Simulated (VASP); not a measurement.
Write the native input for VASP 6.6.1 that does the following.

```
Task                   : relaxation of cell and atoms
Functional             : PBEsol
Potentials or basis    : VASP PAW PBE potentials, release 64 (Sc_sv)
Cutoff                 : 500 eV
k mesh                 : 15 × 15 × 15
Occupations            : fermi-dirac, width 0.1 eV
Spin                   : no spin polarisation
Target pressure        : 5.9 GPa
Dipole correction      : no
Further INCAR settings : ALGO = Normal; EDIFF = 1e-07; IBRION = 2; EDIFFG = -0.005; NSW = 60; ISIF = 3
```

The structure of Sc lies in POSCAR:

```
Sc
1.0
    0.0000000000      2.2081696248      2.2081696248
    2.2081696248      0.0000000000      2.2081696248
    2.2081696248      2.2081696248      0.0000000000
Sc
1
Direct
    0.0000000000      0.0000000000      0.0000000000
```

This isn't the form of Sc at room conditions, which is hcp.

These files were run (other wordings do the same):

INCAR

```
SYSTEM = Sc
  PREC = Accurate
  ENCUT = 500
  EDIFF = 1E-7
  ISMEAR = -1
  SIGMA = 0.1
  LREAL = .False.
  LASPH = .True.
  NELM = 120
  ALGO = Normal
  ISIF = 3
  LWAVE = .False.
  LCHARG = .False.
  GGA = PS
  IBRION = 2
  NSW = 60
  EDIFFG = -0.005
  PSTRESS = 59.0
  GGA_COMPAT = .False.
  NELMIN = 4
```

KPOINTS

```
Automatic mesh
0
Gamma
  15 15 15
  0 0 0
```

Potentials or basis: VASP PAW PBE potentials, release 64 (Sc_sv).

Command:

```bash
$ cat potpaw_PBE.64/Sc_sv/POTCAR > POTCAR
$ mpirun -np 1 vasp_std > vasp.out
```

Results of the run:

```yaml
Pressure_after_relaxing: 5.9 GPa
Band_gap_on_the_k_mesh: zero (an odd number of electrons rules out a gap without spin polarisation)
```

Caveat: the cell is relaxed towards a set pressure, so the run minimises the enthalpy, not the energy; the PAW data sets were made with another functional, which shifts forces and pressure a little.

It took 16 s on 1 thread of Intel Xeon 8481C, on a shared host, peak memory 0.15 GiB.
